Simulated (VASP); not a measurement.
TiO2: single point with r2SCAN

TiO2:

```xyz
6
Lattice="-1.8921 1.8921 4.7573 1.8921 -1.8921 4.7573 1.8921 1.8921 -4.7573" Properties=species:S:1:pos:R:3 pbc="T T T"
Ti    0.0000    1.8921    2.3786
Ti    0.0000    0.0000    0.0000
O     0.0000    0.0000    7.5346
O     0.0000    1.8921    0.3987
O     0.0000    1.8921    4.3586
O     0.0000    0.0000    1.9800
```

```
Program                : VASP 6.6.1
Task                   : single point
Functional             : r2SCAN
Potentials or basis    : VASP PAW PBE potentials, release 64 (Ti_sv, O)
Cutoff                 : 520 eV
k mesh                 : 8 × 8 × 8
Occupations            : methfessel-paxton, width 0.05 eV
Spin                   : no spin polarisation
Dipole correction      : no
Further INCAR settings : ALGO = Normal; EDIFF = 1e-07; NBANDS = 33
```

| Property | Result |
| --- | --- |
| Pressure | 1.8 GPa |
| Largest force | 0.038 eV/Å |
| Band gap on the k mesh | 2.57 eV (least direct gap 2.89 eV) |

Forces in eV/Å, atoms in the order of the input:
```
Ti   0.000  0.000  0.000
Ti   0.000  0.000  0.000
O    0.000  0.000 -0.038
O    0.000  0.000 -0.038
O    0.000  0.000  0.038
O    0.000  0.000  0.038
```

Stress tensor (GPa, compression positive):
```
1.50 0.00 0.00
0.00 1.50 0.00
0.00 0.00 2.25
```

Levels at points of the mesh, in eV from the valence-band top:
```csv
k point,band 21,band 22,band 23,band 24,band 25,band 26,band 27,band 28
"(0.00, 0.00, 0.00)",-0.75,-0.75,-0.45,-0.45,2.57,3.31,4.45,4.45
"(0.50, 0.00, 0.00)",-1.94,-0.94,-0.84,-0.64,3.70,4.00,4.01,4.11
"(0.50, 0.50, 0.00)",-2.07,-2.07,0.00,0.00,3.80,3.80,4.26,4.26
"(0.50, 0.50, 0.50)",-1.27,-1.27,-0.10,-0.10,2.93,2.93,4.25,4.25
```

It took 7.9 min on 1 thread of Intel(R) Xeon(R) 6975P-C (Granite Rapids), with other jobs on the host, peak memory 0.34 GiB.

Caveat: the PAW data sets were made with another functional, which shifts forces and pressure a little. r2SCAN opens gaps a little over a GGA but as a rule still falls short of measured ones.
